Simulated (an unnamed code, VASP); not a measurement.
Two plane-wave programs on TaN

```xyz
2
Lattice="0.0000 2.1790 2.1790 2.1790 0.0000 2.1790 2.1790 2.1790 0.0000" Properties=species:S:1:pos:R:3 pbc="T T T"
Ta    2.1790    2.1790    2.1790
N     0.0000    0.0000    0.0500
```

Change from the starting cell: all N atoms moved -0.050 Å, as atom 2 towards its neighbour atom 1 (Ta) at 2.179 Å.

Alike in both runs: task single point; functional r2SCAN; k mesh 18 × 18 × 18; occupations gaussian, width 0.15 eV; no spin polarisation.

```csv
,VASP,unnamed code
version,VASP 6.6.1,unnamed code
potentials or method,"VASP PAW PBE potentials, release 64 (Ta_sv_GW, N)","scalar-relativistic, plane waves, PAW"
plane-wave cutoff (eV),770,500
valence electrons in the cell,18,18
```

```tsv
	VASP	unnamed code	unnamed code less VASP
gap on the k mesh at the Fermi level (eV)	none	none	-
pressure (GPa)	10.3	10.2	-0.08
traceless stress, the component that is largest in VASP (GPa)	0.91	0.89	-0.019
rms of the force components (eV/Å)	0.261	0.258	-0.0030
```

VASP's potentials were made for PBE, not for r2SCAN. Atom by atom the forces differ by 0.003 eV/Å (rms over components). A gap of «none» marks a metal or a gap that the smearing closes. With one functional, cell and mesh, what is left measures potentials, basis and numerics.

Neither program's run includes spin-orbit coupling.

Run times:

- unnamed code: 55 s of wall time on 1 thread of an Intel Xeon Platinum 8259CL (Skylake/Cascade Lake), started by `dft run input.yaml --threads 1 --pin off --max-ram 2560MiB --backend cpu --events-out ev --progress --plain --runs-dir out`.

Each run was timed once on a shared host, so it is rough. A time includes anything else that the run computed. The unnamed code was a development build.
